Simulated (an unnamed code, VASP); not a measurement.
**BN in VASP and in the unnamed code**

```
B N
1.0
     2.54395    0.00000    0.00000
    -1.27197    2.20313    0.00000
     0.00000    0.00000    4.24989
B N
2 2
Direct
  0.33333 0.66667 0.00009
  0.66667 0.33333 0.50009
  0.33333 0.66667 0.37491
  0.66667 0.33333 0.87491
```

Change from the starting cell: uniaxial_z strain +1.0%.

Alike in both runs: task single point; functional HSE06; k mesh 9 × 9 × 4; no spin polarisation.

```csv
,VASP,unnamed code
version,VASP 6.6.1,unnamed code
potentials or method,"VASP PAW PBE potentials, release 64 (B, N)","plane waves, PAW"
plane-wave cutoff (eV),520,420
occupations,"gaussian, width 0.01 eV",fixed
valence electrons in the cell,16,16
```

```tsv
	VASP	unnamed code	unnamed code less VASP
gap on the k mesh at the Fermi level (eV)	6.51	6.52	+0.018
pressure (GPa)	-7.7	-8.2	-0.47
traceless stress, the component that is largest in VASP (GPa)	-6.90	-6.81	+0.087
```

The unnamed code's warnings: stress exchange threshold loose, stress scf threshold loose.

How long it took:

- unnamed code: 12 s of wall time on 1 NVIDIA H100 GPU, with 2 threads of an AMD EPYC 7R13 (Zen 3).

Each time is that of a single run on a shared host, so it is rough. A time includes anything else that the run computed. The unnamed code was a development build.
